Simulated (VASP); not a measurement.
Write the native input for VASP 6.6.1 that does the following.

```
Task                   : single point
Functional             : PBE
Potentials or basis    : VASP PAW PBE potentials, release 64 (Lu)
Cutoff                 : 520 eV
k mesh                 : 15 × 15 × 15
Occupations            : fermi-dirac, width 0.05 eV
Spin                   : no spin polarisation
Dipole correction      : no
Further INCAR settings : ALGO = Normal; EDIFF = 1e-07; NBANDS = 18
```

The structure of Lu lies in POSCAR:

```
Lu
1.0
    0.0000000000      2.4530351867      2.4530351867
    2.4530351867      0.0000000000      2.4530351867
    2.4530351867      2.4530351867      0.0000000000
Lu
1
Direct
    0.0000000000      0.0000000000      0.0000000000
```

This isn't the form of Lu at room conditions, which is hcp.

These files were run (other wordings do the same):

INCAR

```
SYSTEM = Lu
PREC     = Accurate       ! precision mode
ENCUT    = 520            ! plane-wave cutoff, eV
EDIFF    = 1E-7           ! SCF threshold, eV
ISMEAR   = -1             ! smearing method
SIGMA    = 0.05           ! smearing width, eV
LREAL    = .False.        ! projectors in reciprocal space
LASPH    = .True.         ! aspherical terms in the spheres
NELM     = 100            ! most SCF steps
ALGO     = Normal         ! electronic algorithm
ISIF     = 2              ! what is computed and relaxed
LWAVE    = .False.        ! write WAVECAR
LCHARG   = .False.        ! write CHGCAR
GGA      = PE             ! functional
NBANDS   = 18             ! bands
```

KPOINTS

```
Automatic mesh
0
Gamma
  15 15 15
  0 0 0
```

Potentials or basis: VASP PAW PBE potentials, release 64 (Lu).

Command:

```sh
$ cat potpaw_PBE.64/Lu/POTCAR > POTCAR
$ mpirun -np 1 vasp_std > vasp.out
```

It gave:

The pressure is -0.7 GPa and the band gap on the k mesh is zero (an odd number of electrons rules out a gap without spin polarisation).

Caveat: spin-orbit coupling is left out, which moves the levels of the heavy elements.

Wall time 42 s on 1 thread of AMD EPYC 9R45 96-Core Processor (Zen 5) (shared host), peak memory 0.18 GiB.
